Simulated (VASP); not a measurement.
Write the native input for VASP 6.6.1 that does the following.

```yaml
Task: relaxation of shape and atoms at fixed volume
Functional: r2SCAN
Potentials_or_basis: VASP PAW PBE potentials, release 64 (Cd, Se)
Cutoff: 600 eV
k_mesh: 9 × 9 × 4
Occupations: gaussian, width 0.02 eV
Spin: no spin polarisation
Dipole_correction: no
Further_INCAR_settings: ALGO = Normal; EDIFF = 1e-07; IBRION = 2; EDIFFG = -0.01; NSW = 50; ISIF = 4
```

Crystal: CdSe.

```
Cd Se
1.0
     4.42520    0.00000    0.00000
    -2.21260    3.83234    0.00000
     0.00000    0.00000    7.21637
Cd Se
2 2
Direct
  0.33333 0.66667 0.00453
  0.66667 0.33333 0.50453
  0.33333 0.66667 0.38047
  0.66667 0.33333 0.88047
```

One way to write it, as run:

POSCAR

```
CdSe
1.0
    4.4252032908      0.0000000000      0.0000000000
   -2.2126016454      3.8323384667      0.0000000000
    0.0000000000      0.0000000000      7.2163652244
Cd Se
2 2
Direct
    0.3333333333      0.6666666667      0.0045326091
    0.6666666667      0.3333333333      0.5045326091
    0.3333333333      0.6666666667      0.3804673909
    0.6666666667      0.3333333333      0.8804673909
```

INCAR.step1

```
ALGO = Normal
EDIFF = 1E-4
ENCUT = 600
GGA = PE
ISMEAR = 0
LASPH = T
LCHARG = F
LREAL = F
LWAVE = T
NELM = 80
PREC = Accurate
SIGMA = 0.02
```

INCAR.step2

```
ALGO = Normal
EDIFF = 1E-7
EDIFFG = -0.01
ENCUT = 600
IBRION = 2
ISIF = 4
ISMEAR = 0
ISTART = 1
LASPH = T
LCHARG = F
LMIXTAU = T
LREAL = F
LWAVE = F
METAGGA = R2SCAN
NELM = 80
NSW = 50
PREC = Accurate
SIGMA = 0.02
```

KPOINTS

```
k-points
0
Gamma
  9 9 4
```

Potentials or basis: VASP PAW PBE potentials, release 64 (Cd, Se).

Launch:

```bash
$ cat potpaw_PBE.64/Cd/POTCAR potpaw_PBE.64/Se/POTCAR > POTCAR
$ cp INCAR.step1 INCAR
$ mpirun -np 1 vasp_std > vasp.out
$ cp INCAR.step2 INCAR
$ mpirun -np 1 vasp_std > vasp.out
```

Results of the run:

The pressure after relaxing is -2.5 GPa. The largest force after relaxing is 0.003 eV/Å. The band gap on the k mesh is 0.95 eV.

Caveat: the relaxation stopped at its first step, so nothing moved; the PAW data sets were made with another functional, which shifts forces and pressure a little.

It took 3.1 min on 1 thread of Intel(R) Xeon(R) 6975P-C (Granite Rapids), on a shared host, peak memory 0.37 GiB.
